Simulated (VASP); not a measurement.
A run of VASP 6.6.1 is set up as follows.

Contents of POSCAR:

```
Fe
1.0
    2.5098260689      0.0000000000      0.0000000000
   -1.2549130345      2.1735731347      0.0000000000
    0.0000000000      0.0000000000      4.2896983813
Fe
2
Direct
    0.3333333333      0.6666666667      0.2500000000
    0.6666666667      0.3333333333      0.7500000000
```

Contents of INCAR.step1:

```
  ALGO = Normal
  EDIFF = 1E-5
  ENCUT = 660
  GGA = PE
  GGA_COMPAT = False
  ISMEAR = -1
  ISPIN = 2
  LASPH = True
  LCHARG = False
  LMAXMIX = 4
  LREAL = False
  LWAVE = True
  MAGMOM = 2.658 -2.658
  NBANDS = 19
  NELM = 200
  PREC = Accurate
  SIGMA = 0.1
```

INCAR.step2

```
  ALGO = Normal
  EDIFF = 1E-6
  ENCUT = 660
  GGA_COMPAT = False
  ISIF = 2
  ISMEAR = -1
  ISPIN = 2
  ISTART = 1
  LASPH = True
  LCHARG = True
  LELF = True
  LMAXMIX = 4
  LMIXTAU = True
  LORBIT = 11
  LREAL = False
  LVHAR = True
  LWAVE = False
  MAGMOM = 2.658 -2.658
  METAGGA = R2SCAN
  NBANDS = 19
  NELM = 200
  PREC = Accurate
  SIGMA = 0.1
```

File KPOINTS:

```
k-points
0
Gamma
  7 7 4
```

Potentials or basis: VASP PAW PBE potentials, release 64 (Fe).

Launch:

```sh
$ cat potpaw_PBE.64/Fe/POTCAR > POTCAR
$ cp INCAR.step1 INCAR
$ mpirun -np 1 vasp_std > vasp.out
$ cp INCAR.step2 INCAR
$ mpirun -np 1 vasp_std > vasp.out
```

Question: Predict the band gap on the k mesh.

Answer: Zero (filled and empty bands overlap).

Question: Estimate the site moments.

Answer: Fe +2.66, -2.66 μB.

Question: What does it give for the pressure?

Answer: -0.2 GPa.

Question: Predict the net moment.

Answer: 0.00 μB per cell.

Stress tensor (GPa, compression positive):
```
-0.85  0.00  0.00
 0.00 -0.85  0.00
 0.00  0.00  1.04
```

Caveat: the k points lie up to 0.41 Å⁻¹ apart, too coarse for converged energies and pressures of a metal; the antiferromagnetic order is the one typed at the start, and another may lie lower; the PAW data sets were made with another functional, which shifts forces and pressure a little.

Timing: the r2SCAN single point behind this (2 atoms in its input) took 2 min on one MPI rank of Intel Xeon (Emerald Rapids). The host was shared with other jobs, which can slow a run.
